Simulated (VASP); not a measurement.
Input of a VASP 6.6.1 run:

File POSCAR:

```
Rh
1.0
    0.0000000000      1.8746180963      1.8746180963
    1.8746180963      0.0000000000      1.8746180963
    1.8746180963      1.8746180963      0.0000000000
Rh
1
Direct
    0.0000000000      0.0000000000      0.0000000000
```

The input INCAR.step1:

```
PREC     = Accurate       # precision mode
ENCUT    = 550            # plane-wave cutoff, eV
ISMEAR   = 0              # smearing method
SIGMA    = 0.1            # smearing width, eV
LREAL    = False          # projectors in reciprocal space
LASPH    = True           # aspherical terms in the spheres
NELM     = 120            # most SCF steps
NBANDS   = 14             # bands
GGA      = PE             # functional
ALGO     = Normal         # electronic algorithm
EDIFF    = 1E-5           # SCF threshold, eV
LWAVE    = True           # write WAVECAR
LCHARG   = False          # write CHGCAR
GGA_COMPAT= False
```

The input INCAR.step2:

```
PREC     = Accurate       # precision mode
ENCUT    = 550            # plane-wave cutoff, eV
EDIFF    = 1E-6           # SCF threshold, eV
ISMEAR   = 0              # smearing method
SIGMA    = 0.1            # smearing width, eV
LREAL    = False          # projectors in reciprocal space
LASPH    = True           # aspherical terms in the spheres
NELM     = 120            # most SCF steps
ALGO     = Normal         # electronic algorithm
ISIF     = 2              # what is computed and relaxed
LWAVE    = False          # write WAVECAR
LCHARG   = False          # write CHGCAR
METAGGA  = R2SCAN         # meta-GGA
LMIXTAU  = True         
LUSE_VDW = True         
IVDW_NL  = 2            
BPARAM   = 11.95        
CPARAM   = 0.0093       
NBANDS   = 14             # bands
ISTART   = 1            
GGA_COMPAT= False
```

KPOINTS

```
Automatic mesh
0
Gamma
  18 18 18
```

Potentials or basis: VASP PAW PBE potentials, release 64 (Rh_pv).

Launch:

```sh
$ cat potpaw_PBE.64/Rh_pv/POTCAR > POTCAR
$ cp INCAR.step1 INCAR
$ mpirun -np 1 vasp_std > vasp.out
$ cp INCAR.step2 INCAR
$ mpirun -np 1 vasp_std > vasp.out
```

Task: Predict the band gap on the k mesh.

Result: Zero (an odd number of electrons rules out a gap without spin polarisation).

Task: Estimate the pressure.

Result: 11.5 GPa.

Caveat: the cell stands under pressure; the PAW data sets were made with another functional, which shifts forces and pressure a little.

Time and hardware: the VASP run behind this took 2.3 min on one MPI rank of Intel Xeon 8481C. The host was shared, so the time is rough.
